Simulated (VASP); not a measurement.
AlAs, 2 atoms in the cell. The structure is cubic, space group F-43m (No. 216). Conventional cell: a = 5.661 Å, b = 5.661 Å, c = 5.661 Å, α = 90.00°, β = 90.00°, γ = 90.00°. Within 3.2 Å of As (site symmetry -43m) lie 4 Al at 2.45 Å. Within 3.2 Å of Al (site symmetry -43m) lie 4 As at 2.45 Å. 

```yaml
Program: VASP 6.6.1
Task: vibrations by perturbation theory
Functional: LDA
Potentials_or_basis: VASP PAW LDA potentials, release 64 (As_d, Al)
Cutoff: 510 eV
k_mesh: 6 × 6 × 6
Occupations: gaussian, width 0.01 eV
Spin: no spin polarisation
Dipole_correction: no
Further_INCAR_settings: ALGO = Normal; EDIFF = 1e-08; NBANDS = 16; IBRION = 8; NSW = 1
```

Potentials or basis: VASP PAW LDA potentials, release 64 (As_d, Al).

The run is started by

```sh
$ cat potpaw_LDA.64/As_d/POTCAR potpaw_LDA.64/Al/POTCAR > POTCAR
$ mpirun -np 1 vasp_std > vasp.out
```

Hardware: 1 thread of Intel(R) Xeon(R) Platinum 8375C CPU @ 2.90GHz (Ice Lake) (shared host).

Question: Estimate the wall time of this run.

Answer: It took 5.5 min on 1 thread of Intel(R) Xeon(R) Platinum 8375C CPU @ 2.90GHz (Ice Lake), with other jobs on the host, peak memory 0.22 GiB. Counts: scf iterations 277, k points 16.
